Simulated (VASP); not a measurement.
# Si16C15 (a cell with a defect): single point with LDA

System: Si16C15 (a cell with a defect).

```
CELL_PARAMETERS angstrom
-4.37971 4.37971 -4.37971
4.37971 4.37971 4.37971
4.37971 -4.37971 -4.37971
ATOMIC_POSITIONS crystal
Si 0.00078 0.99984 0.73483
Si 0.00078 0.25016 0.49946
Si 0.00078 0.49886 0.25077
Si 0.00079 0.73428 0.00045
Si 0.25108 0.99986 0.49946
Si 0.26652 0.26561 0.26623
Si 0.25108 0.49886 0.00047
Si 0.24947 0.74956 0.75017
Si 0.49977 0.99986 0.25077
Si 0.49977 0.25016 0.00047
Si 0.50182 0.50089 0.75179
Si 0.50181 0.75118 0.50149
Si 0.73505 0.99984 0.00045
Si 0.75050 0.24857 0.75018
Si 0.75210 0.50089 0.50150
Si 0.75050 0.74957 0.24916
C 0.49996 0.24833 0.24894
C 0.00079 0.25055 0.75202
C 0.00078 0.49986 0.50047
C 0.00079 0.75141 0.25116
C 0.25149 0.99986 0.75200
C 0.24926 0.24834 0.49966
C 0.24925 0.49904 0.24894
C 0.25149 0.75139 0.00047
C 0.50079 0.99987 0.50047
C 0.50079 0.49987 0.00047
C 0.50160 0.74915 0.74976
C 0.75232 0.99986 0.25117
C 0.75233 0.25056 0.00047
C 0.75009 0.50069 0.74977
C 0.75008 0.74916 0.50129
```

* Program: VASP 6.6.1
* Task: single point
* Functional: LDA
* Potentials or basis: VASP PAW LDA potentials, release 64 (Si, C)
* Cutoff: 520 eV
* k mesh: 1 × 1 × 1, shifted
* Occupations: fermi-dirac, width 0.01 eV
* Spin: no spin polarisation
* Dipole correction: no
* Charge: 2
* Further INCAR settings: LREAL = Auto; ALGO = Normal; EDIFF = 1e-06; NBANDS = 83; NELECT = 122.0

```json
{"Largest force": "0.211 eV/Å"}
```

Forces on the atoms (eV/Å):
```
Si  -0.117  0.122  0.126
Si  -0.001 -0.005 -0.006
Si  -0.001  0.006  0.008
Si  -0.120 -0.123 -0.119
Si   0.006 -0.005  0.001
Si   0.117  0.119 -0.115
Si   0.007 -0.002  0.008
Si   0.002  0.004 -0.005
Si  -0.004  0.005  0.000
Si  -0.004 -0.002 -0.006
Si  -0.004  0.000  0.009
Si  -0.005 -0.006  0.003
Si   0.121 -0.117  0.121
Si   0.006  0.005  0.000
Si  -0.002 -0.007  0.009
Si   0.006  0.002 -0.004
C   -0.002 -0.005  0.002
C   -0.005 -0.005 -0.010
C   -0.003  0.002 -0.008
C    0.001  0.010  0.000
C    0.003 -0.003  0.011
C   -0.010 -0.004  0.000
C   -0.009 -0.007 -0.004
C    0.006  0.007  0.002
C   -0.003  0.002 -0.008
C   -0.003  0.002 -0.008
C    0.009  0.003 -0.004
C   -0.001 -0.001  0.013
C   -0.003 -0.008 -0.003
C    0.007  0.010 -0.004
C    0.005  0.003 -0.010
```

Levels at points of the mesh, in eV from the Fermi level:
```csv
k point,band 58,band 59,band 60,band 61,band 62,band 63,band 64,band 65
"(0.25, 0.25, 0.25)",-0.32,-0.29,-0.29,-0.29,2.62,2.62,2.62,4.05
```

Run time: 67 s on 1 thread of Intel Xeon 8481C, on a shared host, peak memory 0.31 GiB.

Caveat: the k points lie up to 1.01 Å⁻¹ apart, too coarse for converged energies, forces and pressures; the cell carries a net charge on a neutralising background, which shifts energy and pressure; the cell is charged against a uniform background, so pressure and absolute levels hang on convention.
